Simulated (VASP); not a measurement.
# Rh (Fm-3m) in VASP: a series of runs

The runs below take Rh through single point, with PBEsol.

Everything below comes from runs of VASP 6.6.1. Logs are shortened: lines on timing, memory, paths and dates and some standing lists are left out, and cuts for length are marked.

### Step 1. The cell of the first run

Symmetry: Fm-3m, No. 225, cubic system. The conventional cell has a = 3.761 Å, b = 3.761 Å, c = 3.761 Å, α = 90.00°, β = 90.00°, γ = 90.00°. Rh (site symmetry m-3m) has 12 Rh at 2.66 Å within 3.5 Å.

### Step 2. Single point, PBEsol (13.30 Å³/atom)

The input, INCAR:

```
  ALGO = Normal
  EDIFF = 1E-6
  ENCUT = 500
  GGA = PS
  GGA_COMPAT = F
  ISIF = 2
  ISMEAR = 0
  LASPH = T
  LCHARG = F
  LREAL = F
  LWAVE = F
  NBANDS = 14
  NELM = 120
  PREC = Accurate
  SIGMA = 0.05
```

The input, KPOINTS:

```
k-points
0
Gamma
  18 18 18
```

The input, POSCAR:

```
Rh
1.0
    0.0000000000      1.8804530271      1.8804530271
    1.8804530271      0.0000000000      1.8804530271
    1.8804530271      1.8804530271      0.0000000000
Rh
1
Direct
    0.0000000000      0.0000000000      0.0000000000
```

Potentials or basis: VASP PAW PBE potentials, release 64 (Rh_pv).

Command:

```bash
> cat potpaw_PBE.64/Rh_pv/POTCAR > POTCAR
> mpirun -np 1 vasp_std > vasp.out
```

OUTCAR:

```text
EDIFF = 1E-6
   ENCUT = 500
   GGA = PS
   ISIF = 2
   ISMEAR = 0
   LASPH = T
   LREAL = F
   NELM = 120
   PREC = Accurate

 ion  position               nearest neighbor table
   1  0.000  0.000  0.000-

  LATTYP: Found a face centered cubic cell.
 ALAT       =     3.7609060542

  Lattice vectors:

 A1 = (   0.0000000000,   1.8804530271,   1.8804530271)
 A2 = (   1.8804530271,   0.0000000000,   1.8804530271)
 A3 = (   1.8804530271,   1.8804530271,   0.0000000000)

Analysis of symmetry for initial positions (statically):
=====================================================================
 Subroutine PRICEL returns:
 Original cell was already a primitive cell.

 Routine SETGRP: Setting up the symmetry group for a
 face centered cubic supercell.

 Subroutine GETGRP returns: Found 48 space group operations
 (whereof 48 operations were pure point group operations)
 out of a pool of 48 trial point group operations.

The static configuration has the point symmetry O_h .

Analysis of symmetry for dynamics (positions and initial velocities):
=====================================================================
 Subroutine PRICEL returns:
 Original cell was already a primitive cell.

 Routine SETGRP: Setting up the symmetry group for a
 face centered cubic supercell.

 Subroutine GETGRP returns: Found 48 space group operations
 (whereof 48 operations were pure point group operations)
 out of a pool of 48 trial point group operations.

The dynamic configuration has the point symmetry O_h .

 Subroutine INISYM returns: Found 48 space group operations
 (whereof 48 operations are pure point group operations),
 and found     1 'primitive' translations

----------------------------------------------------------------------------------------

                                     Primitive cell

  volume of cell :      13.2990

  direct lattice vectors                    reciprocal lattice vectors
     0.000000000  1.880453027  1.880453027    -0.265893374  0.265893374  0.265893374
     1.880453027  0.000000000  1.880453027     0.265893374 -0.265893374  0.265893374
     1.880453027  1.880453027  0.000000000     0.265893374  0.265893374 -0.265893374

  length of vectors
     2.659362174  2.659362174  2.659362174     0.460540833  0.460540833  0.460540833

  position of ions in fractional coordinates (direct lattice)
     0.000000000  0.000000000  0.000000000

  ion indices of the primitive-cell ions
   primitive index   ion index
                 1           1

----------------------------------------------------------------------------------------

 KPOINTS: k-points

Automatic generation of k-mesh.
 Grid dimensions read from file:
 generate k-points for:   18   18   18

 Generating k-lattice:

  Cartesian coordinates                     Fractional coordinates (reciprocal lattice)
    -0.014771854  0.014771854  0.014771854     0.055555556  0.000000000  0.000000000
     0.014771854 -0.014771854  0.014771854     0.000000000  0.055555556  0.000000000
     0.014771854  0.014771854 -0.014771854     0.000000000  0.000000000  0.055555556

  Length of vectors
     0.025585602  0.025585602  0.025585602

  Shift w.r.t. Gamma in fractional coordinates (k-lattice)
     0.000000000  0.000000000  0.000000000

 Subroutine IBZKPT returns following result:
 ===========================================

 Found    195 irreducible k-points:

 Following reciprocal coordinates:
            Coordinates               Weight
  0.000000  0.000000  0.000000      1.000000
  0.055556  0.000000  0.000000      8.000000
  0.111111  0.000000  0.000000      8.000000
  0.166667  0.000000  0.000000      8.000000
  0.222222  0.000000  0.000000      8.000000
  0.277778  0.000000  0.000000      8.000000
[... 16 lines left out ...]
 -0.277778  0.055556  0.000000     24.000000
 -0.222222  0.055556  0.000000     24.000000
 [... further k-points ...]
   k-points           NKPTS =    195   k-points in BZ     NKDIM =    195   number of bands    NBANDS=     14
   number of dos      NEDOS =    301   number of ions     NIONS =      1
   total plane-waves  NPLWV =   8000
   dimension x,y,z NGX =    20 NGY =   20 NGZ =   20
   dimension x,y,z NGXF=    40 NGYF=   40 NGZF=   40
   ions per type =               1
   NGX,Y,Z   is equivalent  to a cutoff of  12.50, 12.50, 12.50 a.u.
   NGXF,Y,Z  is equivalent  to a cutoff of  25.01, 25.01, 25.01 a.u.
 SYSTEM =  unknown system
   PREC   = accura    normal or accurate (medium, high low for compatibility)
   ISTART =      0    job   : 0-new  1-cont  2-samecut
   ICHARG =      2    charge: 1-file 2-atom 10-const
   ISPIN  =      1    spin polarized calculation?
   LNONCOLLINEAR =      F non collinear calculations
   LSORBIT =      F    spin-orbit coupling
   LASPH  =      T    aspherical Exc in radial PAW
   ENCUT  =  500.0 eV  36.75 Ry    6.06 a.u.   4.85  4.85  4.85*2*pi/ulx,y,z
   NELM   =    120;   NELMIN=  2; NELMDL= -5     # of ELM steps
   EDIFF  = 0.1E-05   stopping-criterion for ELM
   LREAL  =      F    real-space projection
   EDIFFG = 0.1E-04   stopping-criterion for IOM
   NSW    =      0    number of steps for IOM
   IBRION =     -1    ionic relax: 0-MD 1-quasi-New 2-CG
   NFREE  =      0    steps in history (QN), initial steepest desc. (CG)
   ISIF   =      2    stress and relaxation
   ISYM   =      2    0-nonsym 1-usesym 2-fastsym
   POTIM  = 0.5000    time-step for ionic-motion
   TEBEG  =    0.0;   TEEND  =   0.0 temperature during run
   PSTRESS=    0.0 pullay stress
   NELECT =      15.0000    total number of electrons
   NUPDOWN=      -1.0000    fix difference up-down
   EMIN   =  10.00;   EMAX   =-10.00  energy-range for DOS
   EFERMI =   0.00;   METHOD = LEGACY
   ISMEAR =     0;   SIGMA  =   0.05  broadening in eV -4-tet -1-fermi 0-gaus
   EFERMI_NEDOS =   21; number of points for ismear=-14 and -15
   IALGO  =     38    algorithm
   IMIX   =      4    mixing-type and parameters
     AMIX     =   0.40;   BMIX     =  1.00
     AMIX_MAG =   1.60;   BMIX_MAG =  1.00
  volume/ion in A,a.u.               =      13.30        89.75
  Fermi-wavevector in a.u.,A,eV,Ry     =   1.704117  3.220314 39.511523  2.904015
  Thomas-Fermi vector in A             =   2.783579
   LORBIT       =      0    0 simple, 1 ext, 2 COOP (PROOUT), +10 PAW based schemes
   GGA     = PS    functional components
   LHFCALC =     F    Hartree Fock is set to
   AEXX    =    0.0000 exact exchange contribution
   IVDW    =     0    specifies the selected vdW correction
   LEPSILON=     F    determine dielectric tensor
   LRPA    =     F    only Hartree local field effects (RPA)
 non-spin polarized calculation
 Gauss-broadening in eV      SIGMA  =   0.05
  energy-cutoff  :      500.00
  volume of cell :       13.30
 maximum number of plane-waves:       347
   NGX =  9   NGY =  9   NGZ =  9

 number of electron      15.0000003 magnetization

 Free energy of the ion-electron system (eV)
  ---------------------------------------------------
  ext. energy  EPLUGINS =         0.00000000
  ---------------------------------------------------
  free energy    TOTEN  =        -8.13576491 eV

  energy without entropy =       -8.13420113  energy(sigma->0) =       -8.13498302

 E-fermi :  12.3896     XC(G=0): -14.4342

 val. band max:       12.3886881967   @ k =  -0.4444   0.3333   0.1667
 cond. band min:      12.4252468151   @ k =  -0.3889   0.1667   0.0000
 fundamental gap:      0.0365586184
 Fermi energy:        12.3895851858

 k-point     1 :       0.0000    0.0000    0.0000
  band No.  band energies     occupation
      1     -34.0202      2.00000
      2     -34.0202      2.00000
      3     -34.0202      2.00000
      4       4.0737      2.00000
      5       9.1146      2.00000
      6       9.1146      2.00000
      7       9.1146      2.00000
      8      11.3399      2.00000
      9      11.3399      2.00000
     10      28.2805      0.00000
     11      32.6369      0.00000
     12      33.9219      0.00000
     13      33.9219      0.00000
     14      33.9219      0.00000

 k-point     2 :       0.0556    0.0000    0.0000
  band No.  band energies     occupation
      1     -34.0461      2.00000
      2     -34.0237      2.00000
      3     -34.0237      2.00000
      4       4.2027      2.00000
      5       9.0552      2.00000
      6       9.1661      2.00000
      7       9.1661      2.00000
      8      11.3099      2.00000
      9      11.3099      2.00000
     10      28.4749      0.00000
     11      32.6345      0.00000
     12      33.2195      0.00000
     13      34.1154      0.00000
     14      34.1154      0.00000

 k-point     3 :       0.1111    0.0000    0.0000
  band No.  band energies     occupation
      1     -34.1202      2.00000
      2     -34.0336      2.00000
      3     -34.0336      2.00000
      4       4.5723      2.00000
      5       8.9067      2.00000
      6       9.3008      2.00000
      7       9.3008      2.00000
      8      11.2450      2.00000
      9      11.2450      2.00000
     10      28.9988      0.00000
     11      31.7509      0.00000
     12      32.6418      0.00000
     13      34.6777      0.00000
     14      34.6777      0.00000
[... 324 lines left out ...]
 k-point    23 :      -0.2778    0.0556    0.0000
  band No.  band energies     occupation
      1     -34.5577      2.00000
      2     -34.1216      2.00000
      3     -34.0854      2.00000
      4       6.1988      2.00000
      5       9.2556      2.00000
      6       9.4744      2.00000
      7       9.4810      2.00000
      8      11.5169      2.00000
      9      12.3218      1.94487
     10      26.3036      0.00000
     11      29.6992      0.00000
     12      32.6389      0.00000
     13      35.4019      0.00000
     14      37.7310      0.00000

 k-point    24 :      -0.2222    0.0556    0.0000
  band No.  band energies     occupation
      1     -34.4198      2.00000
      2     -34.1013      2.00000
      3     -34.0653      2.00000
      4       5.9495      2.00000
      5       8.7506      2.00000
      6       9.5282      2.00000
      7       9.5838      2.00000
      8      11.1244      2.00000
      9      11.8483      2.00000
     10      28.0118      0.00000
     11      30.1607      0.00000
     12      32.6392      0.00000
     13      35.6105      0.00000
     14      37.4347      0.00000

 [... further k-points ...]

------------------------ aborting loop because EDIFF is reached ----------------------------------------

  FORCE on cell =-STRESS in cart. coord.  units (eV):
  Direction    XX          YY          ZZ          XY          YZ          ZX
  --------------------------------------------------------------------------------------
  -------------------------------------------------------------------------------------
  Total        0.3796037      0.3796037      0.3796037      0.0000000      0.0000000      0.0000000
  in kB       45.7323528     45.7323528     45.7323528      0.0000000      0.0000000      0.0000000
  external PRESSURE =      45.7323528 kB  Pullay stress =       0.0000000 kB

 VOLUME and BASIS-vectors are now :
 -----------------------------------------------------------------------------
  energy-cutoff  :      500.00
  volume of cell :       13.30
      direct lattice vectors                 reciprocal lattice vectors
     0.000000000  1.880453027  1.880453027    -0.265893374  0.265893374  0.265893374
     1.880453027  0.000000000  1.880453027     0.265893374 -0.265893374  0.265893374
     1.880453027  1.880453027  0.000000000     0.265893374  0.265893374 -0.265893374

 POSITION                                       TOTAL-FORCE (eV/Angst)
 -----------------------------------------------------------------------------------
      0.00000      0.00000      0.00000        -0.000000      0.000000      0.000000
 -----------------------------------------------------------------------------------
    total drift:                                0.000000     -0.000000     -0.000000

  FREE ENERGIE OF THE ION-ELECTRON SYSTEM (eV)
  ---------------------------------------------------
  free  energy   TOTEN  =        -8.1357649134 eV

  energy  without entropy=       -8.1342011285  energy(sigma->0) =       -8.13498302
```

It took 46 s on 1 thread of Intel Xeon 8481C, shared host; peak memory 0.15 GiB.

Results:

```yaml
Free_energy: -8.1358 eV
Pressure: 4.6 GPa
Band_gap_on_the_k_mesh: zero (an odd number of electrons rules out a gap without spin polarisation)
```

Caveat: the cell stands under pressure; the PAW data sets were made with another functional, which shifts forces and pressure a little.

### Step 3. Single point, PBEsol

This run uses another cell than the first one, of 13.72 Å³/atom.

The input, INCAR:

```
PREC     = Accurate       # precision mode
ENCUT    = 500            # plane-wave cutoff, eV
EDIFF    = 1E-6           # SCF threshold, eV
ISMEAR   = 0              # smearing method
SIGMA    = 0.05           # smearing width, eV
LREAL    = F              # projectors in reciprocal space
LASPH    = T              # aspherical terms in the spheres
NELM     = 120            # most SCF steps
ALGO     = Normal         # electronic algorithm
ISIF     = 2              # what is computed and relaxed
LWAVE    = F              # write WAVECAR
LCHARG   = F              # write CHGCAR
GGA      = PS             # functional
NBANDS   = 14             # bands
GGA_COMPAT= F
```

The input, KPOINTS:

```
regular mesh
0
Gamma
  18 18 18
```

The input, POSCAR:

```
Rh
1.0
    0.0000000000      1.9000000000      1.9000000000
    1.9000000000      0.0000000000      1.9000000000
    1.9000000000      1.9000000000      0.0000000000
Rh
1
Direct
    0.0000000000      0.0000000000      0.0000000000
```

Potentials or basis: VASP PAW PBE potentials, release 64 (Rh_pv).

Command:

```bash
> cat potpaw_PBE.64/Rh_pv/POTCAR > POTCAR
> mpirun -np 1 vasp_std > vasp.out
```

Run time: 26 s. Hardware: 1 thread of Intel Xeon (Emerald Rapids), shared host; peak memory 0.15 GiB.

The run converged. Its results:

```
Free energy            : -8.1356 eV
Pressure               : -4.6 GPa
Band gap on the k mesh : zero (an odd number of electrons rules out a gap without spin polarisation)
```

Levels at points of the mesh, in eV from the Fermi level:
| k point | band 3 | band 4 | band 5 | band 6 | band 7 | band 8 | band 9 | band 10 | band 11 | band 12 |
| --- | --- | --- | --- | --- | --- | --- | --- | --- | --- | --- |
| (0.00, 0.00, 0.00) | -46.36 | -8.08 | -3.12 | -3.12 | -3.12 | -1.00 | -1.00 | 15.92 | 20.34 | 21.38 |
| (0.50, 0.00, 0.00) | -46.46 | -6.20 | -3.19 | -3.19 | 0.57 | 0.57 | 0.64 | 8.60 | 15.43 | 20.34 |
| (0.50, 0.50, 0.00) | -46.63 | -6.38 | -6.01 | 0.55 | 0.98 | 0.98 | 3.17 | 12.24 | 13.23 | 13.23 |

Caveat: the cell stands under tension; the PAW data sets were made with another functional, which shifts forces and pressure a little.

The gap in the log of VASP goes by the Fermi energy; the results here count the filled bands.